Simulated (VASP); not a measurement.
# SnCl3 (Pm-3m) in VASP: notebook

SnCl3 is run at these levels: PBE; tasks: relaxation of cell and atoms.

Everything below comes from runs of VASP 6.6.1. Logs are shortened: lines on timing, memory, paths and dates and some standing lists are left out, and cuts for length are marked.

## 1. The cell of the first run

It takes space group Pm-3m (No. 221, cubic). Conventional cell: a = 4.549 Å, b = 4.549 Å, c = 4.549 Å, α = 90.00°, β = 90.00°, γ = 90.00°. Within 4.2 Å of Sn (site symmetry m-3m) lie 12 Cl at 3.22 Å. Cl (site symmetry 4/mmm) has 4 Sn at 3.22 Å and 8 Cl at 3.22 Å within 4.2 Å.

## 2. Relaxation of cell and atoms, PBE

File INCAR:

```
SYSTEM = SnCl3
PREC = Accurate
ENCUT = 600
EDIFF = 1E-6
ISMEAR = 0
SIGMA = 0.1
LREAL = .False.
LASPH = .True.
NELM = 100
ALGO = Normal
ISIF = 3
LWAVE = .False.
LCHARG = .False.
GGA = PE
IBRION = 2
NSW = 100
EDIFFG = -0.01
```

File KPOINTS:

```
regular mesh
0
Gamma
  10 10 10
  0 0 0
```

File POSCAR:

```
SnCl3
1.0
    4.5493187106      0.0000000000      0.0000000000
    0.0000000000      4.5493187106      0.0000000000
    0.0000000000      0.0000000000      4.5493187106
Sn Cl
1 3
Direct
    0.0000000000      0.0000000000      0.0000000000
    0.0000000000      0.5000000000      0.5000000000
    0.5000000000      0.0000000000      0.5000000000
    0.5000000000      0.5000000000      0.0000000000
```

Potentials or basis: VASP PAW PBE potentials, release 64 (Sn_d, Cl).

The run is started by

```console
> cat potpaw_PBE.64/Sn_d/POTCAR potpaw_PBE.64/Cl/POTCAR > POTCAR
> mpirun -np 1 vasp_std > vasp.out
```

OUTCAR:

```text
SYSTEM = SnCl3
   PREC = Accurate
   ENCUT = 600
   EDIFF = 1E-6
   ISMEAR = 0
   LREAL = .False.
   LASPH = .True.
   NELM = 100
   ISIF = 3
   GGA = PE
   IBRION = 2
   NSW = 100
   EDIFFG = -0.01

 ion  position               nearest neighbor table
   1  0.000  0.000  0.000-
   2  0.000  0.500  0.500-
   3  0.500  0.000  0.500-
   4  0.500  0.500  0.000-

  LATTYP: Found a simple cubic cell.
 ALAT       =     4.5493187106

  Lattice vectors:

 A1 = (   4.5493187106,   0.0000000000,   0.0000000000)
 A2 = (   0.0000000000,   4.5493187106,   0.0000000000)
 A3 = (   0.0000000000,   0.0000000000,   4.5493187106)

Analysis of symmetry for initial positions (statically):
=====================================================================
 Subroutine PRICEL returns:
 Original cell was already a primitive cell.

 Routine SETGRP: Setting up the symmetry group for a
 simple cubic supercell.

 Subroutine GETGRP returns: Found 48 space group operations
 (whereof 48 operations were pure point group operations)
 out of a pool of 48 trial point group operations.

The static configuration has the point symmetry O_h .

Analysis of symmetry for dynamics (positions and initial velocities):
=====================================================================
 Subroutine PRICEL returns:
 Original cell was already a primitive cell.

 Routine SETGRP: Setting up the symmetry group for a
 simple cubic supercell.

 Subroutine GETGRP returns: Found 48 space group operations
 (whereof 48 operations were pure point group operations)
 out of a pool of 48 trial point group operations.

The dynamic configuration has the point symmetry O_h .

 Subroutine INISYM returns: Found 48 space group operations
 (whereof 48 operations are pure point group operations),
 and found     1 'primitive' translations

----------------------------------------------------------------------------------------

                                     Primitive cell

  volume of cell :      94.1541

  direct lattice vectors                    reciprocal lattice vectors
     4.549318711  0.000000000  0.000000000     0.219813133  0.000000000  0.000000000
     0.000000000  4.549318711  0.000000000     0.000000000  0.219813133  0.000000000
     0.000000000  0.000000000  4.549318711     0.000000000  0.000000000  0.219813133

  length of vectors
     4.549318711  4.549318711  4.549318711     0.219813133  0.219813133  0.219813133

  position of ions in fractional coordinates (direct lattice)
     0.000000000  0.000000000  0.000000000
     0.000000000  0.500000000  0.500000000
     0.500000000  0.000000000  0.500000000
     0.500000000  0.500000000  0.000000000

  ion indices of the primitive-cell ions
   primitive index   ion index
                 1           1
                 2           2
                 3           3
                 4           4

----------------------------------------------------------------------------------------

 KPOINTS: regular mesh

Automatic generation of k-mesh.
 Grid dimensions read from file:
 generate k-points for:   10   10   10

 Generating k-lattice:

  Cartesian coordinates                     Fractional coordinates (reciprocal lattice)
     0.021981313  0.000000000  0.000000000     0.100000000  0.000000000  0.000000000
     0.000000000  0.021981313  0.000000000     0.000000000  0.100000000  0.000000000
     0.000000000  0.000000000  0.021981313     0.000000000  0.000000000  0.100000000

  Length of vectors
     0.021981313  0.021981313  0.021981313

  Shift w.r.t. Gamma in fractional coordinates (k-lattice)
     0.000000000  0.000000000  0.000000000

 Subroutine IBZKPT returns following result:
 ===========================================

 Found     56 irreducible k-points:

 Following reciprocal coordinates:
            Coordinates               Weight
  0.000000  0.000000  0.000000      1.000000
  0.100000  0.000000  0.000000      6.000000
  0.200000  0.000000  0.000000      6.000000
  0.300000  0.000000  0.000000      6.000000
  0.400000  0.000000  0.000000      6.000000
  0.500000  0.000000  0.000000      3.000000
[... 16 lines left out ...]
  0.200000  0.100000  0.100000     24.000000
  0.300000  0.100000  0.100000     24.000000
 [... further k-points ...]
   k-points           NKPTS =     56   k-points in BZ     NKDIM =     56   number of bands    NBANDS=     21
   number of dos      NEDOS =    301   number of ions     NIONS =      4
   total plane-waves  NPLWV =  46656
   dimension x,y,z NGX =    36 NGY =   36 NGZ =   36
   dimension x,y,z NGXF=    72 NGYF=   72 NGZF=   72
   ions per type =               1   3
   NGX,Y,Z   is equivalent  to a cutoff of  13.16, 13.16, 13.16 a.u.
   NGXF,Y,Z  is equivalent  to a cutoff of  26.31, 26.31, 26.31 a.u.
 SYSTEM =  SnCl3
   PREC   = accura    normal or accurate (medium, high low for compatibility)
   ISTART =      0    job   : 0-new  1-cont  2-samecut
   ICHARG =      2    charge: 1-file 2-atom 10-const
   ISPIN  =      1    spin polarized calculation?
   LNONCOLLINEAR =      F non collinear calculations
   LSORBIT =      F    spin-orbit coupling
   LASPH  =      T    aspherical Exc in radial PAW
   ENCUT  =  600.0 eV  44.10 Ry    6.64 a.u.   9.09  9.09  9.09*2*pi/ulx,y,z
   NELM   =    100;   NELMIN=  2; NELMDL= -5     # of ELM steps
   EDIFF  = 0.1E-05   stopping-criterion for ELM
   LREAL  =      F    real-space projection
   EDIFFG = -.1E-01   stopping-criterion for IOM
   NSW    =    100    number of steps for IOM
   IBRION =      2    ionic relax: 0-MD 1-quasi-New 2-CG
   NFREE  =      1    steps in history (QN), initial steepest desc. (CG)
   ISIF   =      3    stress and relaxation
   ISYM   =      2    0-nonsym 1-usesym 2-fastsym
   POTIM  = 0.5000    time-step for ionic-motion
   TEBEG  =    0.0;   TEEND  =   0.0 temperature during run
   PSTRESS=    0.0 pullay stress
   NELECT =      35.0000    total number of electrons
   NUPDOWN=      -1.0000    fix difference up-down
   EMIN   =  10.00;   EMAX   =-10.00  energy-range for DOS
   EFERMI =   0.00;   METHOD = LEGACY
   ISMEAR =     0;   SIGMA  =   0.10  broadening in eV -4-tet -1-fermi 0-gaus
   EFERMI_NEDOS =   21; number of points for ismear=-14 and -15
   IALGO  =     38    algorithm
   IMIX   =      4    mixing-type and parameters
     AMIX     =   0.40;   BMIX     =  1.00
     AMIX_MAG =   1.60;   BMIX_MAG =  1.00
  volume/ion in A,a.u.               =      23.54       158.85
  Fermi-wavevector in a.u.,A,eV,Ry     =   1.177112  2.224419 18.852135  1.385593
  Thomas-Fermi vector in A             =   2.313464
   LORBIT       =      0    0 simple, 1 ext, 2 COOP (PROOUT), +10 PAW based schemes
   GGA     = PE    functional components
   LHFCALC =     F    Hartree Fock is set to
   AEXX    =    0.0000 exact exchange contribution
   IVDW    =     0    specifies the selected vdW correction
   LEPSILON=     F    determine dielectric tensor
   LRPA    =     F    only Hartree local field effects (RPA)
 conjugate gradient relaxation of ions
 non-spin polarized calculation
 Gauss-broadening in eV      SIGMA  =   0.10
  energy-cutoff  :      600.00
  volume of cell :       94.15
 maximum number of plane-waves:      3178
   NGX = 19   NGY = 19   NGZ = 19

 number of electron      35.0000019 magnetization

 Free energy of the ion-electron system (eV)
  ---------------------------------------------------
  ext. energy  EPLUGINS =         0.00000000
  ---------------------------------------------------
  free energy    TOTEN  =       -10.52021094 eV

  energy without entropy =      -10.48859234  energy(sigma->0) =      -10.50440164

 E-fermi :   3.0605     XC(G=0):  -9.5222

 val. band max:        3.0571412476   @ k =   0.5000   0.3000   0.0000
 cond. band min:       3.0658568862   @ k =   0.5000   0.3000   0.1000
 fundamental gap:      0.0087156386
 Fermi energy:         3.0605188405

 k-point     1 :       0.0000    0.0000    0.0000
  band No.  band energies     occupation
      1     -17.9457      2.00000
      2     -17.9457      2.00000
      3     -17.9341      2.00000
      4     -17.9341      2.00000
      5     -17.9341      2.00000
      6     -11.4760      2.00000
[... 13 lines left out ...]
     20       8.1454      0.00000
     21       8.1454      0.00000

 k-point     2 :       0.1000    0.0000    0.0000
  band No.  band energies     occupation
      1     -17.9456      2.00000
      2     -17.9451      2.00000
      3     -17.9343      2.00000
      4     -17.9343      2.00000
      5     -17.9341      2.00000
      6     -11.4439      2.00000
[... 13 lines left out ...]
     20       7.9927      0.00000
     21       7.9927      0.00000

 k-point     3 :       0.2000    0.0000    0.0000
  band No.  band energies     occupation
      1     -17.9452      2.00000
      2     -17.9437      2.00000
      3     -17.9348      2.00000
      4     -17.9348      2.00000
      5     -17.9340      2.00000
      6     -11.3507      2.00000
[... 13 lines left out ...]
     20       7.6535      0.00000
     21       7.6535      0.00000

 k-point     4 :       0.3000    0.0000    0.0000
  band No.  band energies     occupation
      1     -17.9449      2.00000
      2     -17.9419      2.00000
      3     -17.9354      2.00000
      4     -17.9354      2.00000
      5     -17.9340      2.00000
      6     -11.2067      2.00000
[... 13 lines left out ...]
     20       7.3057      0.00000
     21       7.3057      0.00000

 k-point     5 :       0.4000    0.0000    0.0000
  band No.  band energies     occupation
      1     -17.9446      2.00000
      2     -17.9405      2.00000
      3     -17.9359      2.00000
      4     -17.9359      2.00000
      5     -17.9340      2.00000
      6     -11.0385      2.00000
[... 13 lines left out ...]
     20       7.0580      0.00000
     21       7.0580      0.00000
[... 382 lines left out ...]
     20       7.1358      0.00000
     21       7.1358      0.00000

 k-point    22 :       0.1000    0.1000    0.1000
  band No.  band energies     occupation
      1     -17.9447      2.00000
      2     -17.9447      2.00000
      3     -17.9345      2.00000
      4     -17.9345      2.00000
      5     -17.9345      2.00000
      6     -11.3810      2.00000
[... 13 lines left out ...]
     20       7.8222      0.00000
     21       7.8222      0.00000

 k-point    23 :       0.2000    0.1000    0.1000
  band No.  band energies     occupation
      1     -17.9444      2.00000
      2     -17.9432      2.00000
      3     -17.9350      2.00000
      4     -17.9350      2.00000
      5     -17.9344      2.00000
      6     -11.2902      2.00000
[... 13 lines left out ...]
     20       7.5523      0.00000
     21       7.6280      0.00000

 k-point    24 :       0.3000    0.1000    0.1000
  band No.  band energies     occupation
      1     -17.9440      2.00000
      2     -17.9415      2.00000
      3     -17.9357      2.00000
      4     -17.9357      2.00000
      5     -17.9344      2.00000
      6     -11.1502      2.00000
[... 13 lines left out ...]
     20       7.1419      0.00000
     21       7.3780      0.00000

 [... further k-points ...]
[... 5 lines left out ...]
  --------------------------------------------------------------------------------------
  -------------------------------------------------------------------------------------
  Total       -0.0213750     -0.0213750     -0.0213750     -0.0000000     -0.0000000      0.0000000
  in kB       -0.3637286     -0.3637286     -0.3637286     -0.0000000     -0.0000000      0.0000000
  external PRESSURE =      -0.3637286 kB  Pullay stress =       0.0000000 kB

 VOLUME and BASIS-vectors are now :
 -----------------------------------------------------------------------------
  energy-cutoff  :      600.00
  volume of cell :       94.15
      direct lattice vectors                 reciprocal lattice vectors
     4.549318711  0.000000000  0.000000000     0.219813133  0.000000000  0.000000000
     0.000000000  4.549318711  0.000000000     0.000000000  0.219813133  0.000000000
     0.000000000  0.000000000  4.549318711     0.000000000  0.000000000  0.219813133

 POSITION                                       TOTAL-FORCE (eV/Angst)
 -----------------------------------------------------------------------------------
      0.00000      0.00000      0.00000         0.000000      0.000000      0.000000
      0.00000      2.27466      2.27466         0.000000      0.000000      0.000000
      2.27466      0.00000      2.27466         0.000000      0.000000      0.000000
      2.27466      2.27466      0.00000         0.000000      0.000000      0.000000
 -----------------------------------------------------------------------------------
    total drift:                               -0.000000      0.000000      0.000000

  FREE ENERGIE OF THE ION-ELECTRON SYSTEM (eV)
  ---------------------------------------------------
  free  energy   TOTEN  =       -10.5202109362 eV

  energy  without entropy=      -10.4885923365  energy(sigma->0) =      -10.50440164

 reached required accuracy - stopping structural energy minimisation
```

Wall time 73 s (1 thread of AMD EPYC 7R43 (Zen 3), shared host); peak memory 0.24 GiB.

What came out:

- Free energy: -10.5202 eV
- Pressure after relaxing: 0.0 GPa
- Band gap on the k mesh: zero (an odd number of electrons rules out a gap without spin polarisation)

Final structure:
```
Sn Cl
1.0
     4.54932    0.00000    0.00000
     0.00000    4.54932    0.00000
     0.00000    0.00000    4.54932
Sn Cl
1 3
Direct
  0.00000 0.00000 0.00000
  0.00000 0.50000 0.50000
  0.50000 0.00000 0.50000
  0.50000 0.50000 0.00000
```

Levels at points of the mesh, in eV from the Fermi level:
| k point | band 15 | band 16 | band 17 | band 18 | band 19 | band 20 | band 21 |
| --- | --- | --- | --- | --- | --- | --- | --- |
| (0.00, 0.00, 0.00) | -1.18 | -0.09 | -0.09 | -0.09 | 5.08 | 5.08 | 5.08 |
| (0.50, 0.00, 0.00) | -1.42 | -0.33 | -0.24 | -0.24 | 2.08 | 3.91 | 3.91 |
| (0.50, 0.50, 0.00) | -1.42 | -1.29 | -0.05 | 0.20 | 2.54 | 4.08 | 4.08 |
| (0.50, 0.50, 0.50) | -0.04 | -0.04 | 0.24 | 0.24 | 5.20 | 5.20 | 5.20 |

Caveat: the relaxation stopped at its first step, so nothing moved; spin-orbit coupling is left out, which moves the levels of the heavy elements; an odd number of electrons without spin polarisation forces a metal; a magnetic or distorted state may lie lower.

## 3. Relaxation of cell and atoms, PBE

This run uses another cell than the first one, of 25.27 Å³/atom.

File INCAR:

```
SYSTEM = SnCl3
PREC = Accurate ; ENCUT = 600
EDIFF = 1E-6 ; ISMEAR = 0
SIGMA = 0.1 ; LREAL = .FALSE.
LASPH = .TRUE. ; NELM = 60
ALGO = Normal ; ISIF = 3
LWAVE = .FALSE. ; LCHARG = .FALSE.
GGA = PE ; IBRION = 2
NSW = 100 ; EDIFFG = -0.01
```

File KPOINTS:

```
Automatic mesh
0
G
  10 10 10
  0 0 0
```

File POSCAR:

```
SnCl3
1.0
    4.6580926146      0.0000000000      0.0000000000
    0.0000000000      4.6580926146      0.0000000000
    0.0000000000      0.0000000000      4.6580926146
Sn Cl
1 3
Direct
    0.0000000000      0.0000000000      0.0000000000
    0.0000000000      0.5000000000      0.5000000000
    0.5000000000      0.0000000000      0.5000000000
    0.5000000000      0.5000000000      0.0000000000
```

Potentials or basis: VASP PAW PBE potentials, release 64 (Sn_d, Cl).

The run is started by

```console
> cat potpaw_PBE.64/Sn_d/POTCAR potpaw_PBE.64/Cl/POTCAR > POTCAR
> mpirun -np 1 vasp_std > vasp.out
```

OUTCAR:

```text
SYSTEM = SnCl3
   PREC = Accurate
   ENCUT = 600
   EDIFF = 1E-6
   ISMEAR = 0
   LREAL = .FALSE.
   LASPH = .TRUE.
   NELM = 60
   ISIF = 3
   GGA = PE
   IBRION = 2
   NSW = 100
   EDIFFG = -0.01

 ion  position               nearest neighbor table
   1  0.000  0.000  0.000-
   2  0.000  0.500  0.500-
   3  0.500  0.000  0.500-
   4  0.500  0.500  0.000-

  LATTYP: Found a simple cubic cell.
 ALAT       =     4.6580926146

  Lattice vectors:

 A1 = (   4.6580926146,   0.0000000000,   0.0000000000)
 A2 = (   0.0000000000,   4.6580926146,   0.0000000000)
 A3 = (   0.0000000000,   0.0000000000,   4.6580926146)
[... 191 lines left out ...]
  external PRESSURE =     -23.3393418 kB  Pullay stress =       0.0000000 kB
[... 63 lines left out ...]
--------------------------------------- Ionic step        3  -------------------------------------------

 number of electron      35.0000008 magnetization

 Free energy of the ion-electron system (eV)
  ---------------------------------------------------
  ext. energy  EPLUGINS =         0.00000000
  ---------------------------------------------------
  free energy    TOTEN  =       -10.52044325 eV

  energy without entropy =      -10.48882602  energy(sigma->0) =      -10.50463464

 E-fermi :   3.0605     XC(G=0):  -9.5222

 val. band max:        3.0571746218   @ k =   0.5000   0.3000   0.0000
 cond. band min:       3.0658888431   @ k =   0.5000   0.3000   0.1000
 fundamental gap:      0.0087142212
 Fermi energy:         3.0605450469

 k-point     1 :       0.0000    0.0000    0.0000
  band No.  band energies     occupation
      1     -17.9453      2.00000
      2     -17.9453      2.00000
      3     -17.9336      2.00000
      4     -17.9336      2.00000
      5     -17.9336      2.00000
      6     -11.4761      2.00000
[... 565 lines left out ...]
     20       7.1422      0.00000
     21       7.3782      0.00000

 [... further k-points ...]
[... 5 lines left out ...]
  --------------------------------------------------------------------------------------
  -------------------------------------------------------------------------------------
  Total       -0.0151095     -0.0151095     -0.0151095      0.0000000      0.0000000     -0.0000000
  in kB       -0.2571161     -0.2571161     -0.2571161      0.0000000      0.0000000     -0.0000000
  external PRESSURE =      -0.2571161 kB  Pullay stress =       0.0000000 kB
[... 19 lines left out ...]
  FREE ENERGIE OF THE ION-ELECTRON SYSTEM (eV)
  ---------------------------------------------------
  free  energy   TOTEN  =       -10.5204432548 eV

  energy  without entropy=      -10.4888260240  energy(sigma->0) =      -10.50463464

 reached required accuracy - stopping structural energy minimisation
```

OSZICAR:

```text
N       E                     dE             d eps       ncg     rms          rms(c)
DAV:   1     0.372542053471E+03    0.37254E+03   -0.17281E+04  2357   0.199E+03
DAV:   2     0.428311872234E+02   -0.32971E+03   -0.32070E+03  2695   0.491E+02
DAV:   3    -0.863450493558E+01   -0.51466E+02   -0.50132E+02  2921   0.161E+02
[... 25 lines left out ...]
DAV:   4    -0.105205960156E+02    0.45526E-03   -0.94080E-04  2656   0.285E-01    0.156E-01
DAV:   5    -0.105204392912E+02    0.15672E-03   -0.30414E-04  2653   0.171E-01    0.388E-02
DAV:   6    -0.105204427333E+02   -0.34421E-05   -0.32384E-05  2382   0.684E-02    0.103E-02
DAV:   7    -0.105204439214E+02   -0.11880E-05   -0.16921E-06  1405   0.122E-02    0.249E-03
DAV:   8    -0.105204432548E+02    0.66659E-06   -0.26834E-07  1176   0.687E-03
   3 F= -.10520443E+02 E0= -.10504635E+02  d E =-.543440E-01
```

Run time: 4.4 min. Hardware: 1 thread of AMD EPYC 7R43 (Zen 3), shared host; peak memory 0.3 GiB.

What came out:

- Free energy: -10.5204 eV
- Relaxed volume: 23.54 Å³/atom
- Relaxed cell: a = 4.549 Å, b = 4.549 Å, c = 4.549 Å, α = 90.00°, β = 90.00°, γ = 90.00°
- Space group after relaxing (to 0.1 Å): Pm-3m (No. 221)
- Energy gained by relaxing: 13.6 meV/atom
- Ionic steps: 3
- Pressure after relaxing: 0.0 GPa
- Band gap on the k mesh: zero (an odd number of electrons rules out a gap without spin polarisation)

The path:
```
step  energy change (eV)  largest force (eV/Å)  pressure (GPa)  volume (Å³)
   1              0.0000                0.0000           -2.33       101.07
   2             -0.0508                0.0000           -0.66        95.78
   3             -0.0543                0.0000           -0.03        94.15
```

Final structure:
```
Sn Cl
1.0
     4.54930    0.00000    0.00000
     0.00000    4.54930    0.00000
     0.00000    0.00000    4.54930
Sn Cl
1 3
Direct
  0.00000 0.00000 0.00000
  0.00000 0.50000 0.50000
  0.50000 0.00000 0.50000
  0.50000 0.50000 0.00000
```

Caveat: spin-orbit coupling is left out, which moves the levels of the heavy elements; an odd number of electrons without spin polarisation forces a metal; a magnetic or distorted state may lie lower.
